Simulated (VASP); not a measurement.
A run of VASP 6.6.1 is set up as follows.

Contents of INCAR:

```
SYSTEM = SnS2
PREC = Accurate
ENCUT = 400
EDIFF = 1E-6
ISMEAR = 0
SIGMA = 0.04
LREAL = .FALSE.
LASPH = .TRUE.
NELM = 120
ALGO = Normal
ISIF = 2
LWAVE = .FALSE.
LCHARG = .FALSE.
LDIPOL = .TRUE.
IDIPOL = 3
DIPOL = 0.5 0.5 0.423
GGA = PS
IVDW = 12
NBANDS = 49
GGA_COMPAT = .FALSE.
NELMDL = -8
```

KPOINTS

```
regular mesh
0
G
  6 6 1
  0 0 0
```

POSCAR

```
SnS2
1.0
    0.0000000000      6.3850346995      0.0000000000
   -5.5296022538     -3.1925173497      0.0000000000
    0.0000000000      0.0000000000     21.1600000000
S Sn
6 3
Direct
    0.6666670000      0.6666670000      0.3541219466
    0.3332554423      1.0008671899      0.3541226776
    0.9990517002      0.3332482640      0.3541217557
    0.3325745971      0.3340705597      0.4917893128
    1.0005524059      0.6673415683      0.4917885032
    0.6658523351      0.9993640793      0.4917885268
    0.3329925689      0.6669241663      0.4225298739
   -0.0003404253      0.0002602145      0.4228162918
    0.6663263072      0.3335932811      0.4229980584
```

Potentials or basis: VASP PAW PBE potentials, release 64 (S, Sn_d).

Command:

```sh
$ cat potpaw_PBE.64/S/POTCAR potpaw_PBE.64/Sn_d/POTCAR > POTCAR
$ mpirun -np 1 vasp_std > vasp.out
```

Question: What does it give for the largest force?

Answer: 0.070 eV/Å.

Question: Predict the dispersion energy per atom.

Answer: -0.176 eV.

Forces in eV/Å, atoms in the order of the input:
```
S   -0.002 -0.004 -0.036
S    0.004  0.000 -0.036
S   -0.002  0.004 -0.036
S    0.008  0.016 -0.033
S    0.009 -0.015 -0.033
S   -0.018 -0.001 -0.033
Sn   0.000  0.000  0.068
Sn   0.000  0.000  0.066
Sn   0.000  0.000  0.070
```

Caveat: the PAW data sets were made with another functional, which shifts forces and pressure a little.

The PBEsol+D3(BJ) single point behind this (9 atoms in its input) needed 5.6 min of wall time on one MPI rank of AMD EPYC 9R45 (Zen 5). The host was shared, so the time is rough.
